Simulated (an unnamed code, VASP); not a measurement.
**VO2: VASP beside the unnamed code**

File INCAR:

```
  PREC = Accurate
  ENCUT = 600
  EDIFF = 1E-6
  ISMEAR = -1
  SIGMA = 0.05
  LREAL = False
  LASPH = True
  NELM = 200
  ALGO = Normal
  ISIF = 2
  LWAVE = False
  LCHARG = True
  ISPIN = 2
  MAGMOM = 2 2 0 0 0 0
  LORBIT = 11
  LMAXMIX = 4
  GGA = B5
  ALDAX = 1.0
  AGGAX = 1.0
  AGGAC = 1.0
  ALDAC = 0.0
  IVDW = 12
  VDW_S6 = 1.0
  VDW_S8 = 2.6996
  VDW_A1 = 0.4298
  VDW_A2 = 4.2359
  LELF = True
  LVHAR = True
  NBANDS = 38
  GGA_COMPAT = False
```

KPOINTS

```
regular mesh
0
Gamma
  6 6 9
```

Contents of POSCAR:

```
VO2
1.0
    4.5956009987      0.0000000000      0.0000000000
    0.0000000000      4.5956009987      0.0000000000
    0.0000000000      0.0000000000      3.1041602572
V O
2 4
Direct
    0.5000000000      0.5000000000      0.5000000000
    0.0000000000      0.0000000000      0.0000000000
    0.2003580000      0.7996420000      0.5000000000
    0.7996420000      0.2003580000      0.5000000000
    0.7003580000      0.7003580000      0.0000000000
    0.2996420000      0.2996420000      0.0000000000
```

Contents of input.yaml:

```yaml
crystal:
  lattice:
    - [4.5956009987, 0.0, 0.0]
    - [0.0, 4.5956009987, 0.0]
    - [0.0, 0.0, 3.1041602572]
  atoms:
    - { symbol: V, position: [0.5, 0.5, 0.5], spin: 2.0 }
    - { symbol: V, position: [0.0, 0.0, 0.0], spin: 2.0 }
    - { symbol: O, position: [0.200358, 0.799642, 0.5] }
    - { symbol: O, position: [0.799642, 0.200358, 0.5] }
    - { symbol: O, position: [0.700358, 0.700358, 0.0] }
    - { symbol: O, position: [0.299642, 0.299642, 0.0] }
hamiltonian:
  xc: blyp
  pseudopotentials: { kind: paw }
  dispersion: d3bj
magnetization:
  spin_polarized: true
kpoints:
  mp_grid: { grid: [6, 6, 9] }
scf:
  occupations: { method: fermi_dirac, width: 0.05 }
output:
  forces: true
  stress: true
  eigenvalues: true
```

Alike in both runs: task single point; functional BLYP; dispersion D3(BJ); k mesh 6 × 6 × 9; occupations fermi-dirac, width 0.05 eV; collinear spin.

```csv
,VASP,unnamed code
version,VASP 6.6.1,unnamed code
potentials or method,"VASP PAW PBE potentials, release 64 (V_sv, O)",unnamed-code PAW
plane-wave cutoff (eV),600,420
valence electrons in the cell,50,50
```

The unnamed code gave:

* gap on the k mesh at the Fermi level (eV): none
* pressure (GPa): -20.7
* traceless stress, the component that is largest in VASP (GPa): -9.29
* rms of the force components (eV/Å): 0.092
* net moment per atom (μB): 0.33
* size of the moment on the site where the two differ most (μB): 0.89

**Question.** What did VASP give for the same quantities?

**Answer.** gap on the k mesh at the Fermi level (eV): none; pressure (GPa): -20.2; traceless stress, the component that is largest in VASP (GPa): -9.27; rms of the force components (eV/Å): 0.098; net moment per atom (μB): 0.33; size of the moment on the site where the two differ most (μB): 1.10.

VASP's potentials were made for PBE, not for BLYP. Site moments also hang on the region over which each program counts them. Atom by atom the forces differ by 0.006 eV/Å (rms over components). A gap of «none» marks a metal or a gap that the smearing closes.

Cost of the runs:

- unnamed code: 34 s of wall time on 2 threads of an Intel Xeon at 2.5 GHz (Skylake/Cascade Lake), started by `dft run input.yaml --threads 2 --pin off --max-ram 5120MiB --backend cpu --events-out ev --progress --plain --runs-dir out`.

Each time is that of a single run on a host shared with other jobs, which can slow it. A run may also have computed things that aren't shown. The unnamed code was a development build. These times show the scale of the cost.
